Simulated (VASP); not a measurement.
Input of a VASP 6.6.1 run:

The input POSCAR:

```
InP
1.0
    0.0000000000      2.9100000000      2.9100000000
    2.9100000000      0.0000000000      2.9100000000
    2.9100000000      2.9100000000      0.0000000000
In P
1 1
Direct
    0.0000000000      0.0000000000      0.0000000000
    0.2720000000      0.2500000000      0.2360000000
```

Contents of INCAR.step1:

```
  PREC = Accurate
  ENCUT = 400
  EDIFF = 1E-5
  ISMEAR = 0
  SIGMA = 0.01
  LREAL = False
  LASPH = True
  NELM = 120
  ALGO = Normal
  ISIF = 2
  LWAVE = True
  LCHARG = False
  NBANDS = 16
  GGA = PE
  GGA_COMPAT = False
```

The input INCAR.step2:

```
  PREC = Accurate
  ENCUT = 400
  EDIFF = 1E-6
  ISMEAR = 0
  SIGMA = 0.01
  LREAL = False
  LASPH = True
  NELM = 120
  ALGO = Normal
  ISIF = 2
  LWAVE = False
  LCHARG = False
  GGA = PE
  LHFCALC = True
  AEXX = 0.25
  PRECFOCK = Normal
  NBANDS = 16
  ISTART = 1
  GGA_COMPAT = False
```

KPOINTS

```
regular mesh
0
Gamma
  2 2 2
```

Potentials or basis: VASP PAW PBE potentials, release 64 (In_d, P).

Launch:

```sh
$ cat potpaw_PBE.64/In_d/POTCAR potpaw_PBE.64/P/POTCAR > POTCAR
$ cp INCAR.step1 INCAR
$ mpirun -np 1 vasp_std > vasp.out
$ cp INCAR.step2 INCAR
$ mpirun -np 1 vasp_std > vasp.out
```

**Question.** Predict the largest force.

**Answer.** 0.829 eV/Å.

**Question.** Estimate the pressure.

**Answer.** 7.0 GPa.

Stress tensor (GPa, compression positive):
```
 6.97 -2.07 -0.96
-2.07  7.02  1.40
-0.96  1.40  6.86
```

Caveat: the k points lie up to 0.93 Å⁻¹ apart; the PAW data sets were made with another functional, which shifts forces and pressure a little.

Cost: the PBE0 single point behind this (2 atoms in its input) took 60 s of wall time on one MPI rank of Intel Xeon Platinum 8488C (Sapphire Rapids). The host was shared, so the time is rough.
